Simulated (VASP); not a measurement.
# Ag2O (Pn-3m) in VASP: single point with PBE

Aim: the single point of Ag2O with PBE.

Program: VASP 6.6.1. These are calculated values, not measurements. Logs are shortened: lines on timing, memory, paths and dates and some standing lists are left out, and cuts for length are marked.

## (1) The cell of the first run

Symmetry: Pn-3m, No. 224, cubic system. The conventional cell has a = 4.812 Å, b = 4.812 Å, c = 4.812 Å, α = 90.00°, β = 90.00°, γ = 90.00°. Ag (site symmetry -3m) has 2 O at 2.08 Å within 2.8 Å. Within 2.8 Å of O (site symmetry -43m) lie 4 Ag at 2.08 Å.

## (2) Single point, PBE, non-collinear spin, zero start, spin-orbit coupling

Contents of POSCAR:

```
Ag2O
1.0
    4.8119826442      0.0000000000      0.0000000000
    0.0000000000      4.8119826442      0.0000000000
    0.0000000000      0.0000000000      4.8119826442
Ag O
4 2
Direct
    0.2500000000      0.2500000000      0.2500000000
    0.2500000000      0.7500000000      0.7500000000
    0.7500000000      0.7500000000      0.2500000000
    0.7500000000      0.2500000000      0.7500000000
    0.0000000000      0.0000000000      0.0000000000
    0.5000000000      0.5000000000      0.5000000000
```

Contents of INCAR.step1:

```
SYSTEM = Ag2O
ALGO = Normal
EDIFF = 1E-6
ENCUT = 520
GGA = PE
GGA_COMPAT = .False.
ISIF = 2
ISMEAR = 0
KPAR = 4
LASPH = .True.
LCHARG = .True.
LMAXMIX = 4
LNONCOLLINEAR = .True.
LORBIT = 11
LORBMOM = .True.
LREAL = .False.
LSORBIT = .True.
LWAVE = .False.
MAGMOM = 0 0 0 0 0 0 0 0 0 0 0 0 0 0 0 0 0 0
NBANDS = 72
NEDOS = 2001
NELM = 200
PREC = Accurate
SIGMA = 0.1
```

Contents of KPOINTS.step1:

```
k-points
0
Gamma
  8 8 8
  0 0 0
```

Contents of INCAR.step2:

```
SYSTEM = Ag2O
ALGO = Normal
EDIFF = 1E-6
ENCUT = 520
GGA = PE
GGA_COMPAT = .False.
ICHARG = 11
ISIF = 2
ISMEAR = -5
KPAR = 4
LASPH = .True.
LCHARG = .False.
LMAXMIX = 4
LNONCOLLINEAR = .True.
LORBIT = 11
LORBMOM = .True.
LREAL = .False.
LSORBIT = .True.
LWAVE = .False.
MAGMOM = 0 0 0 0 0 0 0 0 0 0 0 0 0 0 0 0 0 0
NEDOS = 1001
NELM = 200
PREC = Accurate
SIGMA = 0.1
```

Contents of KPOINTS.step2:

```
k-points
0
Gamma
  12 12 12
  0 0 0
```

Potentials or basis: VASP PAW PBE potentials, release 64 (Ag, O).

Started as:

```bash
$ cat potpaw_PBE.64/Ag/POTCAR potpaw_PBE.64/O/POTCAR > POTCAR
$ cp INCAR.step1 INCAR
$ cp KPOINTS.step1 KPOINTS
$ mpirun -np 4 vasp_ncl > vasp.out
$ cp INCAR.step2 INCAR
$ cp KPOINTS.step2 KPOINTS
$ mpirun -np 4 vasp_ncl > vasp.out
```

OUTCAR:

```text
SYSTEM = Ag2O
   EDIFF = 1E-6
   ENCUT = 520
   GGA = PE
   ICHARG = 11
   ISIF = 2
   ISMEAR = -5
   LASPH = .True.
   LNONCOLLINEAR = .True.
   LORBIT = 11
   LREAL = .False.
   LSORBIT = .True.
   NELM = 200
   PREC = Accurate

 ion  position               nearest neighbor table
   1  0.250  0.250  0.250-   5 2.08   6 2.08   4 3.40   2 3.40   3 3.40   2 3.40   4 3.40   2 3.40
                             3 3.40   2 3.40   3 3.40   4 3.40   4 3.40   3 3.40
   2  0.250  0.750  0.750-   5 2.08   6 2.08   4 3.40   1 3.40   3 3.40   1 3.40   3 3.40   1 3.40
                             4 3.40   1 3.40   3 3.40   4 3.40   3 3.40   4 3.40
   3  0.750  0.750  0.250-   5 2.08   6 2.08   4 3.40   1 3.40   2 3.40   2 3.40   4 3.40   1 3.40
                             4 3.40   4 3.40   1 3.40   2 3.40   2 3.40   1 3.40
   4  0.750  0.250  0.750-   5 2.08   6 2.08   3 3.40   1 3.40   2 3.40   1 3.40   3 3.40   2 3.40
                             3 3.40   3 3.40   1 3.40   2 3.40   1 3.40   2 3.40
   5  0.000  0.000  0.000-   1 2.08   2 2.08   3 2.08   4 2.08
   6  0.500  0.500  0.500-   1 2.08   2 2.08   3 2.08   4 2.08

  LATTYP: Found a simple cubic cell.
 ALAT       =     4.8119826442

  Lattice vectors:

 A1 = (   4.8119826442,   0.0000000000,   0.0000000000)
 A2 = (   0.0000000000,   4.8119826442,   0.0000000000)
 A3 = (   0.0000000000,   0.0000000000,   4.8119826442)

Analysis of symmetry for initial positions (statically):
=====================================================================
 Subroutine PRICEL returns:
 Original cell was already a primitive cell.

 Routine SETGRP: Setting up the symmetry group for a
 simple cubic supercell.

 Subroutine GETGRP returns: Found 48 space group operations
 (whereof 24 operations were pure point group operations)
 out of a pool of 48 trial point group operations.

The static configuration has the point symmetry T_d .
 The point group associated with its full space group is O_h .

Analysis of symmetry for dynamics (positions and initial velocities):
=====================================================================
 Subroutine PRICEL returns:
 Original cell was already a primitive cell.

 Routine SETGRP: Setting up the symmetry group for a
 simple cubic supercell.

 Subroutine GETGRP returns: Found 48 space group operations
 (whereof 24 operations were pure point group operations)
 out of a pool of 48 trial point group operations.

The dynamic configuration has the point symmetry T_d .
 The point group associated with its full space group is O_h .

Analysis of structural, dynamic, and magnetic symmetry:
=====================================================================
 Subroutine PRICEL returns:
 Original cell was already a primitive cell.

 Routine SETGRP: Setting up the symmetry group for a
 simple cubic supercell.

 Subroutine GETGRP returns: Found 48 space group operations
 (whereof 24 operations were pure point group operations)
 out of a pool of 48 trial point group operations.

The overall configuration has the point symmetry T_d .
 The point group associated with its full space group is O_h .

 Subroutine INISYM returns: Found 48 space group operations
 (whereof 24 operations are pure point group operations),
 and found     1 'primitive' translations

----------------------------------------------------------------------------------------

                                     Primitive cell

  volume of cell :     111.4223

  direct lattice vectors                    reciprocal lattice vectors
     4.811982644  0.000000000  0.000000000     0.207814548  0.000000000  0.000000000
     0.000000000  4.811982644  0.000000000     0.000000000  0.207814548  0.000000000
     0.000000000  0.000000000  4.811982644     0.000000000  0.000000000  0.207814548

  length of vectors
     4.811982644  4.811982644  4.811982644     0.207814548  0.207814548  0.207814548

  position of ions in fractional coordinates (direct lattice)
     0.250000000  0.250000000  0.250000000
     0.250000000  0.750000000  0.750000000
     0.750000000  0.750000000  0.250000000
     0.750000000  0.250000000  0.750000000
     0.000000000  0.000000000  0.000000000
     0.500000000  0.500000000  0.500000000

  ion indices of the primitive-cell ions
   primitive index   ion index
                 1           1
                 2           2
                 3           3
                 4           4
                 5           5
                 6           6

----------------------------------------------------------------------------------------

 KPOINTS: k-points

Automatic generation of k-mesh.
 Grid dimensions read from file:
 generate k-points for:   12   12   12

[... 94 lines left out ...]
   LEPSILON=     F    determine dielectric tensor
   LRPA    =     F    only Hartree local field effects (RPA)
 Fermi weights with tetrahedron method with Bloechl corrections
  energy-cutoff  :      520.00
  volume of cell :      111.42
 maximum number of plane-waves:      6064
 NGX is ok and might be reduce to    36

 number of electron      55.9999943 magnetization       0.0000000      0.0000000     -0.0000000

 Free energy of the ion-electron system (eV)
  ---------------------------------------------------
  ext. energy  EPLUGINS =         0.00000000
  ---------------------------------------------------
  free energy    TOTEN  =       -21.56184667 eV

  energy without entropy =      -21.56184667  energy(sigma->0) =      -21.56184667

 E-fermi :   4.0620     XC(G=0): -10.2162

 val. band max:        4.0413439162   @ k =   0.0833   0.0000   0.0000
 cond. band min:       4.0759882989   @ k =   0.0833   0.0000   0.0000
 fundamental gap:      0.0346443827
 Fermi energy:         4.0620313016

 k-point     1 :       0.0000    0.0000    0.0000
  band No.  band energies     occupation
      1     -14.4138      1.00000
      2     -14.4138      1.00000
      3     -13.8319      1.00000
      4     -13.8319      1.00000
      5      -2.4049      1.00000
      6      -2.4049      1.00000
[... 1645 lines left out ...]
     65      10.7499      0.00000
     66      10.7675      0.00000

 [... further k-points ...]
[... 5 lines left out ...]
  --------------------------------------------------------------------------------------
  -------------------------------------------------------------------------------------
  Total       -0.0886536     -0.0886536     -0.0886536      0.0000000      0.0000000     -0.0000000
  in kB       -1.2747792     -1.2747792     -1.2747792      0.0000000      0.0000000     -0.0000000
  external PRESSURE =      -1.2747792 kB  Pullay stress =       0.0000000 kB

 VOLUME and BASIS-vectors are now :
 -----------------------------------------------------------------------------
  energy-cutoff  :      520.00
  volume of cell :      111.42
      direct lattice vectors                 reciprocal lattice vectors
     4.811982644  0.000000000  0.000000000     0.207814548  0.000000000  0.000000000
     0.000000000  4.811982644  0.000000000     0.000000000  0.207814548  0.000000000
     0.000000000  0.000000000  4.811982644     0.000000000  0.000000000  0.207814548

 POSITION                                       TOTAL-FORCE (eV/Angst)
 -----------------------------------------------------------------------------------
      1.20300      1.20300      1.20300         0.000000     -0.000000     -0.000000
      1.20300      3.60899      3.60899         0.000000     -0.000000     -0.000000
      3.60899      3.60899      1.20300        -0.000000      0.000000      0.000000
      3.60899      1.20300      3.60899        -0.000000      0.000000     -0.000000
      0.00000      0.00000      0.00000        -0.000000      0.000000      0.000000
      2.40599      2.40599      2.40599        -0.000000      0.000000      0.000000
 -----------------------------------------------------------------------------------
    total drift:                                0.000000      0.000000      0.000000

  FREE ENERGIE OF THE ION-ELECTRON SYSTEM (eV)
  ---------------------------------------------------
  free  energy   TOTEN  =       -21.5618466745 eV

  energy  without entropy=      -21.5618466745  energy(sigma->0) =      -21.56184667

 orbital moment (x)

 # of ion     p       d       tot
 ----------------------------------------
  1         0.000  -0.000  -0.000
  2         0.000  -0.000  -0.000
  3        -0.000   0.000   0.000
  4        -0.000   0.000   0.000
  5        -0.000   0.000  -0.000
  6         0.000   0.000   0.000
 ----------------------------------------
           -0.000  -0.000  -0.000

 orbital moment (y)

 # of ion     p       d       tot
 ----------------------------------------
  1        -0.000   0.000   0.000
  2         0.000  -0.000  -0.000
  3         0.000  -0.000  -0.000
  4        -0.000   0.000   0.000
  5        -0.000   0.000  -0.000
  6        -0.000   0.000  -0.000
 ----------------------------------------
           -0.000  -0.000  -0.000

 orbital moment (z)

 # of ion     p       d       tot
 ----------------------------------------
  1         0.000   0.000   0.000
  2        -0.000  -0.000  -0.000
  3         0.000   0.000   0.000
  4         0.000   0.000   0.000
  5         0.000   0.000   0.000
  6         0.000   0.000   0.000
 ----------------------------------------
            0.000  -0.000  -0.000

 Spin-Orbit-Coupling matrix elements

 Ion:    1  E_soc:     -0.0504925
 l=   1
     0.0000000    -0.0012722    -0.0012722
    -0.0012722     0.0000000    -0.0012722
    -0.0012722    -0.0012722     0.0000000
 l=   2
     0.0000000    -0.0016793     0.0000000    -0.0016793    -0.0054639
    -0.0016793     0.0000000    -0.0040979    -0.0016793    -0.0013660
     0.0000000    -0.0040979     0.0000000    -0.0040979     0.0000000
    -0.0016793    -0.0016793    -0.0040979     0.0000000    -0.0013660
    -0.0054639    -0.0013660     0.0000000    -0.0013660     0.0000000
 l=   3
     0.0000000     0.0000000     0.0000000     0.0000000     0.0000000     0.0000000     0.0000000
     0.0000000     0.0000000     0.0000000     0.0000000     0.0000000     0.0000000     0.0000000
     0.0000000     0.0000000     0.0000000     0.0000000     0.0000000     0.0000000     0.0000000
     0.0000000     0.0000000     0.0000000     0.0000000     0.0000000     0.0000000     0.0000000
[... 89 lines left out ...]
 l=   2
     0.0000000     0.0000000     0.0000000     0.0000000     0.0000000
     0.0000000     0.0000000     0.0000000     0.0000000     0.0000000
     0.0000000     0.0000000     0.0000000     0.0000000     0.0000000
     0.0000000     0.0000000     0.0000000     0.0000000     0.0000000
     0.0000000     0.0000000     0.0000000     0.0000000     0.0000000
 l=   3
     0.0000000     0.0000000     0.0000000     0.0000000     0.0000000     0.0000000     0.0000000
     0.0000000     0.0000000     0.0000000     0.0000000     0.0000000     0.0000000     0.0000000
     0.0000000     0.0000000     0.0000000     0.0000000     0.0000000     0.0000000     0.0000000
     0.0000000     0.0000000     0.0000000     0.0000000     0.0000000     0.0000000     0.0000000
     0.0000000     0.0000000     0.0000000     0.0000000     0.0000000     0.0000000     0.0000000
     0.0000000     0.0000000     0.0000000     0.0000000     0.0000000     0.0000000     0.0000000
     0.0000000     0.0000000     0.0000000     0.0000000     0.0000000     0.0000000     0.0000000

 total charge

# of ion       s       p       d       tot
------------------------------------------
    1        0.379   0.221   9.191   9.791
    2        0.379   0.221   9.191   9.791
    3        0.379   0.221   9.191   9.791
    4        0.379   0.221   9.191   9.791
    5        1.548   3.380   0.000   4.928
    6        1.548   3.380   0.000   4.928
--------------------------------------------------
tot          4.611   7.644  36.764  49.019

 magnetization (x)

# of ion       s       p       d       tot
------------------------------------------
    1       -0.000   0.000   0.000  -0.000
    2        0.000   0.000  -0.000   0.000
    3       -0.000  -0.000  -0.000  -0.000
    4        0.000  -0.000   0.000   0.000
    5       -0.000   0.000   0.000   0.000
    6        0.000   0.000   0.000   0.000
--------------------------------------------------
tot         -0.000   0.000  -0.000   0.000

 magnetization (y)

# of ion       s       p       d       tot
------------------------------------------
    1       -0.000   0.000   0.000  -0.000
    2       -0.000   0.000   0.000  -0.000
    3       -0.000  -0.000   0.000  -0.000
    4        0.000   0.000  -0.000   0.000
    5       -0.000   0.000   0.000  -0.000
    6       -0.000   0.000   0.000   0.000
--------------------------------------------------
tot         -0.000   0.000   0.000   0.000

 magnetization (z)

# of ion       s       p       d       tot
------------------------------------------
    1       -0.000   0.000   0.000  -0.000
    2       -0.000   0.000   0.000  -0.000
    3       -0.000   0.000   0.000  -0.000
    4        0.000  -0.000   0.000   0.000
    5       -0.000  -0.000   0.000  -0.000
    6       -0.000   0.000   0.000   0.000
--------------------------------------------------
tot         -0.000  -0.000   0.000  -0.000
```

Wall time 6.8 min (4 MPI ranks of Intel Xeon Platinum 8488C (Sapphire Rapids), shared host); peak memory 0.92 GiB.

What came out:

```
Net moment                                            : 0.00 μB per cell
Valence electrons inside the program's atomic spheres : Ag 9.79; O 4.93
```

Moments on the atoms (μB; x, y, z):
```
Ag  0.00 0.00 0.00
Ag  0.00 0.00 0.00
Ag  0.00 0.00 0.00
Ag  0.00 0.00 0.00
O   0.00 0.00 0.00
O   0.00 0.00 0.00
```
